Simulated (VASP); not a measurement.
The system is NiO.

```
Ni O
1.0
     2.01859    2.01859    0.00000
    -2.01859    2.01859    0.00000
     0.00000    0.00000    4.03718
Ni O
2 2
Direct
  0.00000 0.00000 0.00000
  0.50000 0.50000 0.50000
  0.00000 0.00000 0.50000
  0.50000 0.50000 0.00000
```

Base run:

* Program: VASP 6.6.1
* Functional: r2SCAN
* Potentials or basis: VASP PAW PBE potentials, release 64 (Ni, O)
* Cutoff: 660 eV
* k mesh: 8 × 8 × 5
* Occupations: fermi-dirac, width 0.0219 eV
* Spin: collinear spin, antiferromagnetic start
* Starting moments: [2.0, -2.0, 0.0, 0.0] μB

Its results: band gap on the k mesh 0.45 eV; pressure 30.2 GPa; net moment 0.00 μB per cell; site moments Ni +1.71, -1.71; O -0.10, +0.10 μB.

Problem. The run is repeated on the same cell with these changes: spin from collinear spin, antiferromagnetic start to collinear spin, ferromagnetic start; moments at the start from [2.0, -2.0, 0.0, 0.0] to [2.0, 2.0, 0.0, 0.0]. What comes out?

Solution. Band gap on the k mesh 0.33 eV; pressure 30.1 GPa; net moment 4.00 μB per cell; site moments Ni +1.68; O +0.29 μB.

Caveats: the cell stands under pressure; the PAW data sets were made with another functional, which shifts forces and pressure a little.

A k mesh can miss the band edges.

Run times: of two timed runs behind this (r2SCAN single point; inputs of 4 atoms), the shorter took 10 min of wall time and the longer 11 min, on one MPI rank of virtual AMD Turin. Launch command: `mpirun -np 1 vasp_std > vasp.out`. The hosts were shared with other jobs, which can slow a run.
